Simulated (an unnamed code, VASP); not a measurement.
Two plane-wave programs on Al3Cu

File INCAR:

```
PREC     = Accurate       # precision mode
ENCUT    = 600            # plane-wave cutoff, eV
EDIFF    = 1E-7           # SCF threshold, eV
ISMEAR   = 0              # smearing method
SIGMA    = 0.1            # smearing width, eV
LREAL    = False          # projectors in reciprocal space
LASPH    = True           # aspherical terms in the spheres
NELM     = 80             # most SCF steps
ALGO     = Normal         # electronic algorithm
ISIF     = 3              # what is computed and relaxed
LWAVE    = False          # write WAVECAR
LCHARG   = False          # write CHGCAR
IBRION   = 2              # ionic algorithm
NSW      = 100            # ionic steps
EDIFFG   = -0.005         # ionic threshold
```

The input KPOINTS:

```
Automatic mesh
0
Gamma
  12 12 12
```

File POSCAR:

```
Al3Cu
1.0
    3.9241510000      0.0000000000      0.0000000000
    0.0000000000      3.9241510000      0.0000000000
    0.0000000000      0.0000000000      3.9241510000
Al Cu
3 1
Direct
    0.0000000000      0.5000000000      0.5000000000
    0.5000000000      0.0000000000      0.5000000000
    0.5000000000      0.5000000000      0.0000000000
    0.0000000000      0.0000000000      0.0000000000
```

Input for the unnamed code:

```yaml
crystal:
  lattice:
    - [3.924151, 0.0, 0.0]
    - [0.0, 3.924151, 0.0]
    - [0.0, 0.0, 3.924151]
  atoms:
    - { symbol: Al, position: [0.0, 0.5, 0.5] }
    - { symbol: Al, position: [0.5, 0.0, 0.5] }
    - { symbol: Al, position: [0.5, 0.5, 0.0] }
    - { symbol: Cu, position: [0.0, 0.0, 0.0] }
basis:
  ecutwfc: 520.0
kpoints:
  mp_grid: { grid: [12, 12, 12] }
hamiltonian:
  xc: lda
  pseudopotentials: { kind: paw, paw: { folder: soft_1 } }
scf:
  occupations: { method: gaussian, width: 0.1 }
output:
  forces: true
  stress: true
  eigenvalues: true
relax:
  adjacent_minimum: "off"
  f_tol: 0.005
  max_steps: 80
  cell: { stress_tol: 0.05 }
```

Alike in both runs: task relaxation of cell and atoms; functional LDA; k mesh 12 × 12 × 12; occupations gaussian, width 0.1 eV; no spin polarisation.

|  | VASP | unnamed code |
| --- | --- | --- |
| version | VASP 6.6.1 | unnamed code |
| potentials or method | VASP PAW LDA potentials, release 64 (Al, Cu), cutoff 600 eV | scalar-relativistic, plane waves, PAW |
| valence electrons in the cell | 20 | 28 |

VASP gave:

* gap on the k mesh at the Fermi level, each at its own relaxed structure (eV): none
* relaxed volume (Å³/atom): 14.36
* relaxed cell length with the largest relative difference (Å): 3.858

Q: Estimate the unnamed code's values.

A: gap on the k mesh at the Fermi level, each at its own relaxed structure (eV): none; relaxed volume (Å³/atom): 14.32; relaxed cell length with the largest relative difference (Å): 3.855.

LDA's correlation is that of Perdew and Zunger in VASP and of Perdew and Wang (1992) in the unnamed code. A gap of «none» marks a metal or a gap that the smearing closes. VASP's potentials hold 20 valence electrons a cell and the unnamed code's 28, so a difference there can come from the potentials and not from the codes.

Cost of the runs:

|  | unnamed code | VASP |
| --- | --- | --- |
| wall time | 28 s | not given |
| run on | 2 threads | 1 core |
| processor | Arm Neoverse N1 | AMD EPYC 7R43 (Zen 3) |
| launch command | `dft run input.yaml --threads 2 --pin off --max-ram 4096MiB --backend cpu --events-out ev --progress --plain --runs-dir out` | `mpirun -np 1 vasp_std > vasp.out` |

Each time is that of a single run on a shared host, so it is rough. The unnamed code's time covers its whole relaxation, of 4 steps. The unnamed code was a development build. These times show the scale of the cost.
